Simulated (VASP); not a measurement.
# SnO2 (P4_2/mnm) in VASP: further runs

The runs below take SnO2 through single point, with LDA.

Everything below comes from runs of VASP 6.6.1. Logs are shortened: lines on timing, memory, paths and dates and some standing lists are left out, and cuts for length are marked.

## (1) The cell of the first run

The structure is tetragonal, space group P4_2/mnm (No. 136). Conventional cell: a = 4.738 Å, b = 4.738 Å, c = 3.187 Å, α = 90.00°, β = 90.00°, γ = 90.00°. Sn (site symmetry mmm) has 6 O at 2.05 to 2.06 Å within 2.7 Å. Within 2.7 Å of O (site symmetry m2m) lie 3 Sn at 2.05 to 2.06 Å and 1 O at 2.59 Å.

## (2) Single point, LDA

INCAR reads:

```
SYSTEM = SnO2
ALGO = Normal
EDIFF = 1E-6
ENCUT = 600
GGA_COMPAT = .FALSE.
ISIF = 2
ISMEAR = 0
LASPH = .TRUE.
LCHARG = .FALSE.
LREAL = .FALSE.
LWAVE = .FALSE.
NBANDS = 35
NELM = 120
PREC = Accurate
SIGMA = 0.01
```

KPOINTS reads:

```
k-points
0
G
  2 2 3
  0 0 0
```

POSCAR reads:

```
SnO2
1.0
    4.7380000000      0.0000000000      0.0000000000
    0.0000000000      4.7380000000      0.0000000000
    0.0000000000      0.0000000000      3.1865000000
Sn O
2 4
Direct
    0.0000000000      0.0000000000      0.0000000000
    0.5000000000      0.5000000000      0.5000000000
    0.3071000000      0.3071000000      0.0000000000
    0.1929000000      0.8071000000      0.5000000000
    0.6929000000      0.6929000000      0.0000000000
    0.8071000000      0.1929000000      0.5000000000
```

Potentials or basis: VASP PAW LDA potentials, release 64 (Sn_d, O).

The run is started by

```
$ cat potpaw_LDA.64/Sn_d/POTCAR potpaw_LDA.64/O/POTCAR > POTCAR
$ mpirun -np 1 vasp_std > vasp.out
```

OUTCAR:

```text
SYSTEM = SnO2
   EDIFF = 1E-6
   ENCUT = 600
   ISIF = 2
   ISMEAR = 0
   LASPH = .TRUE.
   LREAL = .FALSE.
   NELM = 120
   PREC = Accurate

 ion  position               nearest neighbor table
   1  0.000  0.000  0.000-   4 2.05   6 2.05   4 2.05   6 2.05   5 2.06   3 2.06   2 3.71   2 3.71
                             2 3.71   2 3.71   2 3.71   2 3.71   2 3.71   2 3.71
   2  0.500  0.500  0.500-   3 2.05   5 2.05   3 2.05   5 2.05   4 2.06   6 2.06   1 3.71   1 3.71
                             1 3.71   1 3.71   1 3.71   1 3.71   1 3.71   1 3.71
   3  0.307  0.307  0.000-   2 2.05   2 2.05   1 2.06
   4  0.193  0.807  0.500-   1 2.05   1 2.05   2 2.06
   5  0.693  0.693  0.000-   2 2.05   2 2.05   1 2.06
   6  0.807  0.193  0.500-   1 2.05   1 2.05   2 2.06

  LATTYP: Found a simple tetragonal cell.
 ALAT       =     4.7380000000
 C/A-ratio  =     0.6725411566

  Lattice vectors:

 A1 = (   4.7380000000,   0.0000000000,   0.0000000000)
 A2 = (   0.0000000000,   4.7380000000,   0.0000000000)
 A3 = (   0.0000000000,   0.0000000000,   3.1865000000)

Analysis of symmetry for initial positions (statically):
=====================================================================
 Subroutine PRICEL returns:
 Original cell was already a primitive cell.

 Routine SETGRP: Setting up the symmetry group for a
 simple tetragonal supercell.

 Subroutine GETGRP returns: Found 16 space group operations
 (whereof  8 operations were pure point group operations)
 out of a pool of 16 trial point group operations.

The static configuration has the point symmetry D_2h.
 The point group associated with its full space group is D_4h.

Analysis of symmetry for dynamics (positions and initial velocities):
=====================================================================
 Subroutine PRICEL returns:
 Original cell was already a primitive cell.

 Routine SETGRP: Setting up the symmetry group for a
 simple tetragonal supercell.

 Subroutine GETGRP returns: Found 16 space group operations
 (whereof  8 operations were pure point group operations)
 out of a pool of 16 trial point group operations.

The dynamic configuration has the point symmetry D_2h.
 The point group associated with its full space group is D_4h.

 Subroutine INISYM returns: Found 16 space group operations
 (whereof  8 operations are pure point group operations),
 and found     1 'primitive' translations

----------------------------------------------------------------------------------------

                                     Primitive cell

  volume of cell :      71.5326

  direct lattice vectors                    reciprocal lattice vectors
     4.738000000  0.000000000  0.000000000     0.211059519  0.000000000  0.000000000
     0.000000000  4.738000000  0.000000000     0.000000000  0.211059519  0.000000000
     0.000000000  0.000000000  3.186500000     0.000000000  0.000000000  0.313823945

  length of vectors
     4.738000000  4.738000000  3.186500000     0.211059519  0.211059519  0.313823945

  position of ions in fractional coordinates (direct lattice)
     0.000000000  0.000000000  0.000000000
     0.500000000  0.500000000  0.500000000
     0.307100000  0.307100000  0.000000000
     0.192900000  0.807100000  0.500000000
     0.692900000  0.692900000  0.000000000
     0.807100000  0.192900000  0.500000000

  ion indices of the primitive-cell ions
   primitive index   ion index
                 1           1
                 2           2
                 3           3
                 4           4
                 5           5
                 6           6

----------------------------------------------------------------------------------------

 KPOINTS: k-points

Automatic generation of k-mesh.
 Grid dimensions read from file:
 generate k-points for:    2    2    3

 Generating k-lattice:

  Cartesian coordinates                     Fractional coordinates (reciprocal lattice)
     0.105529759  0.000000000  0.000000000     0.500000000  0.000000000  0.000000000
     0.000000000  0.105529759  0.000000000     0.000000000  0.500000000  0.000000000
     0.000000000  0.000000000  0.104607982     0.000000000  0.000000000  0.333333333

  Length of vectors
     0.105529759  0.105529759  0.104607982

  Shift w.r.t. Gamma in fractional coordinates (k-lattice)
     0.000000000  0.000000000  0.000000000

 Subroutine IBZKPT returns following result:
 ===========================================

 Found      6 irreducible k-points:

 Following reciprocal coordinates:
            Coordinates               Weight
  0.000000  0.000000  0.000000      1.000000
  0.500000  0.000000  0.000000      2.000000
  0.500000  0.500000  0.000000      1.000000
  0.000000  0.000000  0.333333      2.000000
  0.500000  0.000000  0.333333      4.000000
  0.500000  0.500000  0.333333      2.000000
   k-points           NKPTS =      6   k-points in BZ     NKDIM =      6   number of bands    NBANDS=     35
   number of dos      NEDOS =    301   number of ions     NIONS =      6
   total plane-waves  NPLWV =  44800
   dimension x,y,z NGX =    40 NGY =   40 NGZ =   28
   dimension x,y,z NGXF=    80 NGYF=   80 NGZF=   56
   ions per type =               2   4
   NGX,Y,Z   is equivalent  to a cutoff of  14.04, 14.04, 14.61 a.u.
   NGXF,Y,Z  is equivalent  to a cutoff of  28.07, 28.07, 29.22 a.u.
 SYSTEM =  SnO2
   PREC   = accura    normal or accurate (medium, high low for compatibility)
   ISTART =      0    job   : 0-new  1-cont  2-samecut
   ICHARG =      2    charge: 1-file 2-atom 10-const
   ISPIN  =      1    spin polarized calculation?
   LNONCOLLINEAR =      F non collinear calculations
   LSORBIT =      F    spin-orbit coupling
   LASPH  =      T    aspherical Exc in radial PAW
   ENCUT  =  600.0 eV  44.10 Ry    6.64 a.u.   9.46  9.46  6.36*2*pi/ulx,y,z
   NELM   =    120;   NELMIN=  2; NELMDL= -5     # of ELM steps
   EDIFF  = 0.1E-05   stopping-criterion for ELM
   LREAL  =      F    real-space projection
   EDIFFG = 0.1E-04   stopping-criterion for IOM
   NSW    =      0    number of steps for IOM
   IBRION =     -1    ionic relax: 0-MD 1-quasi-New 2-CG
   NFREE  =      0    steps in history (QN), initial steepest desc. (CG)
   ISIF   =      2    stress and relaxation
   ISYM   =      2    0-nonsym 1-usesym 2-fastsym
   POTIM  = 0.5000    time-step for ionic-motion
   TEBEG  =    0.0;   TEEND  =   0.0 temperature during run
   PSTRESS=    0.0 pullay stress
   NELECT =      52.0000    total number of electrons
   NUPDOWN=      -1.0000    fix difference up-down
   EMIN   =  10.00;   EMAX   =-10.00  energy-range for DOS
   EFERMI =   0.00;   METHOD = LEGACY
   ISMEAR =     0;   SIGMA  =   0.01  broadening in eV -4-tet -1-fermi 0-gaus
   EFERMI_NEDOS =   21; number of points for ismear=-14 and -15
   IALGO  =     38    algorithm
   IMIX   =      4    mixing-type and parameters
     AMIX     =   0.40;   BMIX     =  1.00
     AMIX_MAG =   1.60;   BMIX_MAG =  1.00
  volume/ion in A,a.u.               =      11.92        80.45
  Fermi-wavevector in a.u.,A,eV,Ry     =   1.472000  2.781677 29.480903  2.166785
  Thomas-Fermi vector in A             =   2.587068
   LORBIT       =      0    0 simple, 1 ext, 2 COOP (PROOUT), +10 PAW based schemes
   GGA     = CA    functional components
   LHFCALC =     F    Hartree Fock is set to
   AEXX    =    0.0000 exact exchange contribution
   IVDW    =     0    specifies the selected vdW correction
   LEPSILON=     F    determine dielectric tensor
   LRPA    =     F    only Hartree local field effects (RPA)
 non-spin polarized calculation
 Gauss-broadening in eV      SIGMA  =   0.01
  energy-cutoff  :      600.00
  volume of cell :       71.53
 maximum number of plane-waves:      2409
 NGX is ok and might be reduce to    40

 number of electron      52.0000000 magnetization

 Free energy of the ion-electron system (eV)
  ---------------------------------------------------
  ext. energy  EPLUGINS =         0.00000000
  ---------------------------------------------------
  free energy    TOTEN  =       -42.18865831 eV

  energy without entropy =      -42.18865831  energy(sigma->0) =      -42.18865831

 E-fermi :   5.9633     XC(G=0): -11.7968

 val. band max:        5.8826371214   @ k =   0.0000   0.0000   0.0000
 cond. band min:       7.0367735213   @ k =   0.0000   0.0000   0.0000
 fundamental gap:      1.1541363999
 Fermi energy:         5.9632500356

 k-point     1 :       0.0000    0.0000    0.0000
  band No.  band energies     occupation
      1     -15.1449      2.00000
      2     -14.4025      2.00000
      3     -14.1160      2.00000
      4     -14.0978      2.00000
      5     -14.0978      2.00000
      6     -14.0027      2.00000
[... 27 lines left out ...]
     34      17.6980      0.00000
     35      18.1722      0.00000

 k-point     2 :       0.5000    0.0000    0.0000
  band No.  band energies     occupation
      1     -14.8000      2.00000
      2     -14.8000      2.00000
      3     -14.1068      2.00000
      4     -14.1068      2.00000
      5     -14.0899      2.00000
      6     -14.0899      2.00000
[... 27 lines left out ...]
     34      18.0137      0.00000
     35      18.2417      0.00000

 k-point     3 :       0.5000    0.5000    0.0000
  band No.  band energies     occupation
      1     -14.8903      2.00000
      2     -14.8903      2.00000
      3     -14.1004      2.00000
      4     -14.1004      2.00000
      5     -14.0874      2.00000
      6     -14.0874      2.00000
[... 27 lines left out ...]
     34      17.9256      0.00000
     35      18.3397      0.00000

 k-point     4 :       0.0000    0.0000    0.3333
  band No.  band energies     occupation
      1     -14.7288      2.00000
      2     -14.7288      2.00000
      3     -14.7033      2.00000
      4     -14.1837      2.00000
      5     -13.9392      2.00000
      6     -13.9234      2.00000
[... 27 lines left out ...]
     34      17.1348      0.00000
     35      18.0948      0.00000

 k-point     5 :       0.5000    0.0000    0.3333
  band No.  band energies     occupation
      1     -14.9363      2.00000
      2     -14.9363      2.00000
      3     -14.1905      2.00000
      4     -14.1905      2.00000
      5     -13.9582      2.00000
      6     -13.9582      2.00000
[... 27 lines left out ...]
     34      17.9542      0.00000
     35      17.9830      0.00000

 k-point     6 :       0.5000    0.5000    0.3333
  band No.  band energies     occupation
      1     -14.7419      2.00000
      2     -14.7419      2.00000
      3     -14.5145      2.00000
      4     -14.5145      2.00000
      5     -13.9227      2.00000
      6     -13.9227      2.00000
[... 27 lines left out ...]
     34      16.6181      0.00000
     35      18.5967      0.00000

------------------------ aborting loop because EDIFF is reached ----------------------------------------

  FORCE on cell =-STRESS in cart. coord.  units (eV):
  Direction    XX          YY          ZZ          XY          YZ          ZX
  --------------------------------------------------------------------------------------
  -------------------------------------------------------------------------------------
  Total       -0.3979163     -0.3979163      0.4948639     -0.0000000      0.0000000      0.0000000
  in kB       -8.9124747     -8.9124747     11.0838920     -0.0000000      0.0000000      0.0000000
  external PRESSURE =      -2.2470191 kB  Pullay stress =       0.0000000 kB

 VOLUME and BASIS-vectors are now :
 -----------------------------------------------------------------------------
  energy-cutoff  :      600.00
  volume of cell :       71.53
      direct lattice vectors                 reciprocal lattice vectors
     4.738000000  0.000000000  0.000000000     0.211059519  0.000000000  0.000000000
     0.000000000  4.738000000  0.000000000     0.000000000  0.211059519  0.000000000
     0.000000000  0.000000000  3.186500000     0.000000000  0.000000000  0.313823945

 POSITION                                       TOTAL-FORCE (eV/Angst)
 -----------------------------------------------------------------------------------
      0.00000      0.00000      0.00000        -0.000000      0.000000      0.000000
      2.36900      2.36900      1.59325        -0.000000      0.000000      0.000000
      1.45504      1.45504      0.00000        -0.120210     -0.120210      0.000000
      0.91396      3.82404      1.59325         0.120210     -0.120210      0.000000
      3.28296      3.28296      0.00000         0.120210      0.120210     -0.000000
      3.82404      0.91396      1.59325        -0.120210      0.120210     -0.000000
 -----------------------------------------------------------------------------------
    total drift:                               -0.000000     -0.000000      0.000000

  FREE ENERGIE OF THE ION-ELECTRON SYSTEM (eV)
  ---------------------------------------------------
  free  energy   TOTEN  =       -42.1886583114 eV

  energy  without entropy=      -42.1886583114  energy(sigma->0) =      -42.18865831
```

Wall time 15 s (1 thread of Intel Xeon (Emerald Rapids), shared host); peak memory 0.17 GiB.

Results:

* Free energy: -42.1887 eV
* Pressure: -0.2 GPa
* Largest force: 0.170 eV/Å
* Band gap on the k mesh: 1.15 eV

Forces on the atoms (eV/Å):
```
Sn   0.000  0.000  0.000
Sn   0.000  0.000  0.000
O   -0.120 -0.120  0.000
O    0.120 -0.120  0.000
O    0.120  0.120  0.000
O   -0.120  0.120  0.000
```

Stress tensor (GPa, compression positive):
```
-0.89  0.00  0.00
 0.00 -0.89  0.00
 0.00  0.00  1.11
```

Caveat: the k points lie up to 0.66 Å⁻¹ apart; spin-orbit coupling is left out, which moves the levels of the heavy elements. As with any semilocal functional, this LDA gap is likely too small.

## (3) Single point, LDA

INCAR reads:

```
SYSTEM = SnO2
ALGO     = Normal         ! electronic algorithm
EDIFF    = 1E-6           ! SCF threshold, eV
ENCUT    = 600            ! plane-wave cutoff, eV
GGA      = CA             ! functional
GGA_COMPAT= .False.      
ISIF     = 2              ! what is computed and relaxed
ISMEAR   = 0              ! smearing method
LASPH    = .True.         ! aspherical terms in the spheres
LCHARG   = .False.        ! write CHGCAR
LREAL    = .False.        ! projectors in reciprocal space
LWAVE    = .False.        ! write WAVECAR
NBANDS   = 35             ! bands
NELM     = 120            ! most SCF steps
PREC     = Accurate       ! precision mode
SIGMA    = 0.01           ! smearing width, eV
```

KPOINTS reads:

```
k-points
0
Gamma
  3 3 5
  0 0 0
```

POSCAR is that of step 2.

Potentials or basis: VASP PAW LDA potentials, release 64 (Sn_d, O).

The run is started by

```
$ cat potpaw_LDA.64/Sn_d/POTCAR potpaw_LDA.64/O/POTCAR > POTCAR
$ mpirun -np 1 vasp_std > vasp.out
```

It took 26 s on 1 thread of Intel Xeon 8481C, shared host; peak memory 0.17 GiB.

It converged, with:

```yaml
Free_energy: -42.2820 eV
Pressure: 0.0 GPa
Largest_force: 0.179 eV/Å
Band_gap_on_the_k_mesh: 1.17 eV
```

Forces on the atoms (eV/Å):
```
Sn   0.000  0.000  0.000
Sn   0.000  0.000  0.000
O   -0.127 -0.127  0.000
O    0.127 -0.127  0.000
O    0.127  0.127  0.000
O   -0.127  0.127  0.000
```

Stress tensor (GPa, compression positive):
```
-0.45  0.00  0.00
 0.00 -0.45  0.00
 0.00  0.00  1.03
```

Levels at points of the mesh, in eV from the valence-band top:
```
           k point  band 22  band 23  band 24  band 25  band 26  band 27  band 28  band 29  band 30  band 31
(0.00, 0.00, 0.00)    -1.26    -1.26    -0.81    -0.81     0.00     1.17     5.92     6.09     6.09    10.11
```

Caveat: the k points lie up to 0.44 Å⁻¹ apart; spin-orbit coupling is left out, which moves the levels of the heavy elements.
